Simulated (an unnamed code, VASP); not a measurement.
**Two plane-wave programs on Cu3O2**

The input INCAR:

```
SYSTEM = Cu3O2
PREC = Accurate
ENCUT = 600
EDIFF = 1E-7
ISMEAR = 0
SIGMA = 0.1
LREAL = .FALSE.
LASPH = .TRUE.
NELM = 120
ALGO = Normal
ISIF = 3
LWAVE = .FALSE.
LCHARG = .FALSE.
GGA = PE
IBRION = 2
NSW = 100
EDIFFG = -0.01
GGA_COMPAT = .FALSE.
NELMIN = 4
```

KPOINTS

```
regular mesh
0
G
  14 14 14
  0 0 0
```

POSCAR

```
Cu3O2
1.0
   -2.0229820000      2.0229820000      3.6736170000
    2.0229820000     -2.0229820000      3.6736170000
    2.0229820000      2.0229820000     -3.6736170000
Cu O
3 2
Direct
    0.2500000000      0.7500000000      0.5000000000
    0.7500000000      0.2500000000      0.5000000000
    0.0000000000      0.0000000000      0.0000000000
    0.0000000000      0.5000000000      0.5000000000
    0.5000000000      0.0000000000      0.5000000000
```

Input for the unnamed code:

```yaml
crystal:
  lattice:
    - [-2.022982, 2.022982, 3.673617]
    - [2.022982, -2.022982, 3.673617]
    - [2.022982, 2.022982, -3.673617]
  atoms:
    - { symbol: Cu, position: [0.25, 0.75, 0.5] }
    - { symbol: Cu, position: [0.75, 0.25, 0.5] }
    - { symbol: Cu, position: [0.0, 0.0, 0.0] }
    - { symbol: O, position: [0.0, 0.5, 0.5] }
    - { symbol: O, position: [0.5, 0.0, 0.5] }
basis:
  ecutwfc: 420
kpoints:
  mp_grid: { grid: [14, 14, 14] }
hamiltonian:
  xc: pbe
scf:
  occupations: { method: gaussian, width: 0.1 }
output:
  forces: true
  stress: true
  eigenvalues: true
  write_density: true
  write_potential: true
  elf: true
  volumetric_format: npy
relax:
  adjacent_minimum: "off"
  f_tol: 0.01
  max_steps: 80
  cell: { stress_tol: 0.05 }
```

Alike in both runs: task relaxation of cell and atoms; functional PBE; k mesh 14 × 14 × 14; occupations gaussian, width 0.1 eV; no spin polarisation.

```csv
,VASP,unnamed code
version,VASP 6.6.1,unnamed code
potentials or method,"VASP PAW PBE potentials, release 64 (Cu, O)","scalar-relativistic, plane waves, PAW"
plane-wave cutoff (eV),600,420
valence electrons in the cell,45,69
```

VASP gave:

- gap on the k mesh at the Fermi level, each at its own relaxed structure (eV): none
- relaxed volume (Å³/atom): 12.19
- relaxed length of the cell vector where the two differ most in proportion (Å): 4.671

Q: Estimate the unnamed code's values.

A: gap on the k mesh at the Fermi level, each at its own relaxed structure (eV): none; relaxed volume (Å³/atom): 12.14; relaxed length of the cell vector where the two differ most in proportion (Å): 4.662.

A gap of «none» marks a metal or a gap that the smearing closes. VASP's potentials hold 45 valence electrons a cell and the unnamed code's 69, so a difference there can come from the potentials and not from the codes.

Run times:

- unnamed code: 101 s of wall time on 1 thread of an Intel Xeon 6975P-C (Granite Rapids), started by `dft run input.yaml --threads 1 --pin off --max-ram 2560MiB --backend cpu --events-out ev --progress --plain --runs-dir out`.

Each run was timed once on a shared host, so it is rough. The unnamed code's time covers its whole relaxation, of 6 steps. The unnamed code was a development build. These times show the scale of the cost.
